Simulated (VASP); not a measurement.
# PrBe3Si (Pm-3m) in VASP: notebook

The runs below take PrBe3Si through single point, with PBE.

Program: VASP 6.6.1. These are calculated values, not measurements. Logs are shortened: lines on timing, memory, paths and dates and some standing lists are left out, and cuts for length are marked.

## Step 1: The cell of the first run

It takes space group Pm-3m (No. 221, cubic). Conventional cell: a = 4.323 Å, b = 4.323 Å, c = 4.323 Å, α = 90.00°, β = 90.00°, γ = 90.00°. Within 4.0 Å of Pr (site symmetry m-3m) lie 12 Be at 3.06 Å and 8 Si at 3.74 Å. Be (site symmetry 4/mmm) has 2 Si at 2.16 Å within 2.9 Å. Si (site symmetry m-3m) has 6 Be at 2.16 Å within 2.9 Å.

## Step 2: Single point, PBE

Input file INCAR:

```
PREC     = Accurate       # precision mode
ENCUT    = 600            # plane-wave cutoff, eV
EDIFF    = 1E-6           # SCF threshold, eV
ISMEAR   = 0              # smearing method
SIGMA    = 0.2            # smearing width, eV
LREAL    = F              # projectors in reciprocal space
LASPH    = T              # aspherical terms in the spheres
NELM     = 200            # most SCF steps
ALGO     = Normal         # electronic algorithm
ISIF     = 2              # what is computed and relaxed
LWAVE    = F              # write WAVECAR
LCHARG   = F              # write CHGCAR
GGA      = PE             # functional
NBANDS   = 20             # bands
GGA_COMPAT= F            
LMAXMIX  = 6              # l up to which the mixer works
```

Input file KPOINTS:

```
regular mesh
0
Gamma
  4 4 4
```

Input file POSCAR:

```
PrBe3Si
1.0
    4.3225936033      0.0000000000      0.0000000000
    0.0000000000      4.3225936033      0.0000000000
    0.0000000000      0.0000000000      4.3225936033
Pr Be Si
1 3 1
Direct
    0.0000000000      0.0000000000      0.0000000000
    0.5000000000      0.5000000000      0.0000000000
    0.0000000000      0.5000000000      0.5000000000
    0.5000000000      0.0000000000      0.5000000000
    0.5000000000      0.5000000000      0.5000000000
```

Potentials or basis: VASP PAW PBE potentials, release 64 (Pr, Be, Si).

Launch:

```console
$ cat potpaw_PBE.64/Pr/POTCAR potpaw_PBE.64/Be/POTCAR potpaw_PBE.64/Si/POTCAR > POTCAR
$ mpirun -np 1 vasp_std > vasp.out
```

OUTCAR:

```text
PREC = Accurate
   ENCUT = 600
   EDIFF = 1E-6
   ISMEAR = 0
   LREAL = F
   LASPH = T
   NELM = 200
   ISIF = 2
   GGA = PE

 ion  position               nearest neighbor table
   1  0.000  0.000  0.000-
   2  0.500  0.500  0.000-   5 2.16   5 2.16
   3  0.000  0.500  0.500-   5 2.16   5 2.16
   4  0.500  0.000  0.500-   5 2.16   5 2.16
   5  0.500  0.500  0.500-   2 2.16   3 2.16   4 2.16   2 2.16   4 2.16   3 2.16

  LATTYP: Found a simple cubic cell.
 ALAT       =     4.3225936033

  Lattice vectors:

 A1 = (   4.3225936033,   0.0000000000,   0.0000000000)
 A2 = (   0.0000000000,   4.3225936033,   0.0000000000)
 A3 = (   0.0000000000,   0.0000000000,   4.3225936033)

Analysis of symmetry for initial positions (statically):
=====================================================================
 Subroutine PRICEL returns:
 Original cell was already a primitive cell.

 Routine SETGRP: Setting up the symmetry group for a
 simple cubic supercell.

 Subroutine GETGRP returns: Found 48 space group operations
 (whereof 48 operations were pure point group operations)
 out of a pool of 48 trial point group operations.

The static configuration has the point symmetry O_h .

Analysis of symmetry for dynamics (positions and initial velocities):
=====================================================================
 Subroutine PRICEL returns:
 Original cell was already a primitive cell.

 Routine SETGRP: Setting up the symmetry group for a
 simple cubic supercell.

 Subroutine GETGRP returns: Found 48 space group operations
 (whereof 48 operations were pure point group operations)
 out of a pool of 48 trial point group operations.

The dynamic configuration has the point symmetry O_h .

 Subroutine INISYM returns: Found 48 space group operations
 (whereof 48 operations are pure point group operations),
 and found     1 'primitive' translations

----------------------------------------------------------------------------------------

                                     Primitive cell

  volume of cell :      80.7669

  direct lattice vectors                    reciprocal lattice vectors
     4.322593603  0.000000000  0.000000000     0.231342590  0.000000000  0.000000000
     0.000000000  4.322593603  0.000000000     0.000000000  0.231342590  0.000000000
     0.000000000  0.000000000  4.322593603     0.000000000  0.000000000  0.231342590

  length of vectors
     4.322593603  4.322593603  4.322593603     0.231342590  0.231342590  0.231342590

  position of ions in fractional coordinates (direct lattice)
     0.000000000  0.000000000  0.000000000
     0.500000000  0.500000000  0.000000000
     0.000000000  0.500000000  0.500000000
     0.500000000  0.000000000  0.500000000
     0.500000000  0.500000000  0.500000000

  ion indices of the primitive-cell ions
   primitive index   ion index
                 1           1
                 2           2
                 3           3
                 4           4
                 5           5

----------------------------------------------------------------------------------------

 KPOINTS: regular mesh

Automatic generation of k-mesh.
 Grid dimensions read from file:
 generate k-points for:    4    4    4

 Generating k-lattice:

  Cartesian coordinates                     Fractional coordinates (reciprocal lattice)
     0.057835648  0.000000000  0.000000000     0.250000000  0.000000000  0.000000000
     0.000000000  0.057835648  0.000000000     0.000000000  0.250000000  0.000000000
     0.000000000  0.000000000  0.057835648     0.000000000  0.000000000  0.250000000

  Length of vectors
     0.057835648  0.057835648  0.057835648

  Shift w.r.t. Gamma in fractional coordinates (k-lattice)
     0.000000000  0.000000000  0.000000000

 Subroutine IBZKPT returns following result:
 ===========================================

 Found     10 irreducible k-points:

 Following reciprocal coordinates:
            Coordinates               Weight
  0.000000  0.000000  0.000000      1.000000
  0.250000  0.000000  0.000000      6.000000
  0.500000  0.000000  0.000000      3.000000
  0.250000  0.250000  0.000000     12.000000
  0.500000  0.250000  0.000000     12.000000
  0.500000  0.500000  0.000000      3.000000
  0.250000  0.250000  0.250000      8.000000
  0.500000  0.250000  0.250000     12.000000
  0.500000  0.500000  0.250000      6.000000
  0.500000  0.500000  0.500000      1.000000
   k-points           NKPTS =     10   k-points in BZ     NKDIM =     10   number of bands    NBANDS=     20
   number of dos      NEDOS =    301   number of ions     NIONS =      5
   total plane-waves  NPLWV =  46656
   dimension x,y,z NGX =    36 NGY =   36 NGZ =   36
   dimension x,y,z NGXF=    72 NGYF=   72 NGZF=   72
   ions per type =               1   3   1
   NGX,Y,Z   is equivalent  to a cutoff of  13.85, 13.85, 13.85 a.u.
   NGXF,Y,Z  is equivalent  to a cutoff of  27.69, 27.69, 27.69 a.u.
 SYSTEM =  unknown system
   PREC   = accura    normal or accurate (medium, high low for compatibility)
   ISTART =      0    job   : 0-new  1-cont  2-samecut
   ICHARG =      2    charge: 1-file 2-atom 10-const
   ISPIN  =      1    spin polarized calculation?
   LNONCOLLINEAR =      F non collinear calculations
   LSORBIT =      F    spin-orbit coupling
   LASPH  =      T    aspherical Exc in radial PAW
   ENCUT  =  600.0 eV  44.10 Ry    6.64 a.u.   8.63  8.63  8.63*2*pi/ulx,y,z
   NELM   =    200;   NELMIN=  2; NELMDL= -5     # of ELM steps
   EDIFF  = 0.1E-05   stopping-criterion for ELM
   LREAL  =      F    real-space projection
   EDIFFG = 0.1E-04   stopping-criterion for IOM
   NSW    =      0    number of steps for IOM
   IBRION =     -1    ionic relax: 0-MD 1-quasi-New 2-CG
   NFREE  =      0    steps in history (QN), initial steepest desc. (CG)
   ISIF   =      2    stress and relaxation
   ISYM   =      2    0-nonsym 1-usesym 2-fastsym
   POTIM  = 0.5000    time-step for ionic-motion
   TEBEG  =    0.0;   TEEND  =   0.0 temperature during run
   PSTRESS=    0.0 pullay stress
   NELECT =      23.0000    total number of electrons
   NUPDOWN=      -1.0000    fix difference up-down
   EMIN   =  10.00;   EMAX   =-10.00  energy-range for DOS
   EFERMI =   0.00;   METHOD = LEGACY
   ISMEAR =     0;   SIGMA  =   0.20  broadening in eV -4-tet -1-fermi 0-gaus
   EFERMI_NEDOS =   21; number of points for ismear=-14 and -15
   IALGO  =     38    algorithm
   IMIX   =      4    mixing-type and parameters
     AMIX     =   0.40;   BMIX     =  1.00
     AMIX_MAG =   1.60;   BMIX_MAG =  1.00
  volume/ion in A,a.u.               =      16.15       109.01
  Fermi-wavevector in a.u.,A,eV,Ry     =   1.077060  2.035347 15.783537  1.160057
  Thomas-Fermi vector in A             =   2.212961
   LORBIT       =      0    0 simple, 1 ext, 2 COOP (PROOUT), +10 PAW based schemes
   GGA     = PE    functional components
   LHFCALC =     F    Hartree Fock is set to
   AEXX    =    0.0000 exact exchange contribution
   IVDW    =     0    specifies the selected vdW correction
   LEPSILON=     F    determine dielectric tensor
   LRPA    =     F    only Hartree local field effects (RPA)
 non-spin polarized calculation
 Gauss-broadening in eV      SIGMA  =   0.20
  energy-cutoff  :      600.00
  volume of cell :       80.77
 maximum number of plane-waves:      2730
 NGX is ok and might be reduce to    36
   NGX = 17   NGY = 17   NGZ = 17

 number of electron      23.0000001 magnetization

 Free energy of the ion-electron system (eV)
  ---------------------------------------------------
  ext. energy  EPLUGINS =         0.00000000
  ---------------------------------------------------
  free energy    TOTEN  =       -19.90763904 eV

  energy without entropy =      -19.63754320  energy(sigma->0) =      -19.77259112

 E-fermi :   5.9430     XC(G=0): -10.0645

 val. band max:        5.9127929262   @ k =   0.5000   0.0000   0.0000
 cond. band min:       5.9431074094   @ k =   0.2500   0.0000   0.0000
 fundamental gap:      0.0303144832
 Fermi energy:         5.9429939894

 k-point     1 :       0.0000    0.0000    0.0000
  band No.  band energies     occupation
      1     -29.6405      2.00000
      2     -11.6319      2.00000
      3     -11.6319      2.00000
      4     -11.6319      2.00000
      5      -4.1828      2.00000
      6       2.3452      2.00000
[... 12 lines left out ...]
     19       8.5471      0.00000
     20       8.5471      0.00000

 k-point     2 :       0.2500    0.0000    0.0000
  band No.  band energies     occupation
      1     -29.6368      2.00000
      2     -11.7358      2.00000
      3     -11.6197      2.00000
      4     -11.6197      2.00000
      5      -3.8583      2.00000
      6       0.8819      2.00000
[... 12 lines left out ...]
     19       7.8252      0.00000
     20       7.8252      0.00000

 k-point     3 :       0.5000    0.0000    0.0000
  band No.  band energies     occupation
      1     -29.6332      2.00000
      2     -11.8358      2.00000
      3     -11.6073      2.00000
      4     -11.6073      2.00000
      5      -3.4457      2.00000
      6      -0.1418      2.00000
[... 12 lines left out ...]
     19       7.9951      0.00000
     20       8.0462      0.00000

 k-point     4 :       0.2500    0.2500    0.0000
  band No.  band energies     occupation
      1     -29.6332      2.00000
      2     -11.7245      2.00000
      3     -11.7147      2.00000
      4     -11.6081      2.00000
      5      -3.6604      2.00000
      6       0.8943      2.00000
[... 12 lines left out ...]
     19       6.8437      0.00000
     20       8.0973      0.00000

 k-point     5 :       0.5000    0.2500    0.0000
  band No.  band energies     occupation
      1     -29.6295      2.00000
      2     -11.8161      2.00000
      3     -11.7033      2.00000
      4     -11.5965      2.00000
      5      -3.4391      2.00000
      6       0.3831      2.00000
[... 12 lines left out ...]
     19       6.9548      0.00000
     20       7.7189      0.00000

 k-point     6 :       0.5000    0.5000    0.0000
  band No.  band energies     occupation
      1     -29.6258      2.00000
      2     -11.7962      2.00000
      3     -11.7962      2.00000
      4     -11.5856      2.00000
      5      -3.4341      2.00000
      6       1.2130      2.00000
[... 12 lines left out ...]
     19       6.4388      0.00046
     20       9.5885      0.00000

 k-point     7 :       0.2500    0.2500    0.2500
  band No.  band energies     occupation
      1     -29.6295      2.00000
      2     -11.7124      2.00000
      3     -11.7017      2.00000
      4     -11.7017      2.00000
      5      -3.5136      2.00000
      6       1.2569      2.00000
[... 12 lines left out ...]
     19       7.5229      0.00000
     20       7.5229      0.00000

 k-point     8 :       0.5000    0.2500    0.2500
  band No.  band energies     occupation
      1     -29.6258      2.00000
      2     -11.7993      2.00000
      3     -11.6931      2.00000
      4     -11.6886      2.00000
      5      -3.3511      2.00000
      6       0.7217      2.00000
[... 12 lines left out ...]
     19       7.9710      0.00000
     20       8.3159      0.00000

 k-point     9 :       0.5000    0.5000    0.2500
  band No.  band energies     occupation
      1     -29.6222      2.00000
      2     -11.7824      2.00000
      3     -11.7824      2.00000
      4     -11.6784      2.00000
      5      -3.2551      2.00000
      6       1.1002      2.00000
[... 12 lines left out ...]
     19       7.7629      0.00000
     20      10.0054      0.00000

 k-point    10 :       0.5000    0.5000    0.5000
  band No.  band energies     occupation
      1     -29.6185      2.00000
      2     -11.7685      2.00000
      3     -11.7685      2.00000
      4     -11.7685      2.00000
      5      -3.0393      2.00000
      6       0.9813      2.00000
[... 12 lines left out ...]
     19      10.0859      0.00000
     20      10.0859      0.00000

------------------------ aborting loop because EDIFF is reached ----------------------------------------

  FORCE on cell =-STRESS in cart. coord.  units (eV):
  Direction    XX          YY          ZZ          XY          YZ          ZX
  --------------------------------------------------------------------------------------
  -------------------------------------------------------------------------------------
  Total       -2.0096747     -2.0096747     -2.0096747      0.0000000      0.0000000     -0.0000000
  in kB      -39.8660437    -39.8660437    -39.8660437      0.0000000      0.0000000     -0.0000000
  external PRESSURE =     -39.8660437 kB  Pullay stress =       0.0000000 kB

 VOLUME and BASIS-vectors are now :
 -----------------------------------------------------------------------------
  energy-cutoff  :      600.00
  volume of cell :       80.77
      direct lattice vectors                 reciprocal lattice vectors
     4.322593603  0.000000000  0.000000000     0.231342590  0.000000000  0.000000000
     0.000000000  4.322593603  0.000000000     0.000000000  0.231342590  0.000000000
     0.000000000  0.000000000  4.322593603     0.000000000  0.000000000  0.231342590

 POSITION                                       TOTAL-FORCE (eV/Angst)
 -----------------------------------------------------------------------------------
      0.00000      0.00000      0.00000         0.000000      0.000000      0.000000
      2.16130      2.16130      0.00000         0.000000      0.000000      0.000000
      0.00000      2.16130      2.16130         0.000000      0.000000      0.000000
      2.16130      0.00000      2.16130         0.000000      0.000000      0.000000
      2.16130      2.16130      2.16130         0.000000      0.000000      0.000000
 -----------------------------------------------------------------------------------
    total drift:                                0.000000      0.000000     -0.000000

  FREE ENERGIE OF THE ION-ELECTRON SYSTEM (eV)
  ---------------------------------------------------
  free  energy   TOTEN  =       -19.9076390434 eV

  energy  without entropy=      -19.6375432050  energy(sigma->0) =      -19.77259112
```

Wall time 64 s (1 thread of Intel Xeon 8259CL, shared host); peak memory 0.22 GiB.

Results:

```yaml
Free_energy: -19.9076 eV
Pressure: -4.0 GPa
```

Caveat: the k points lie up to 0.36 Å⁻¹ apart; spin-orbit coupling is left out, which moves the levels of the heavy elements; without U or exact exchange the f levels are misplaced, which can close gaps and shift moments and volumes.

[end of part 1 of 2]
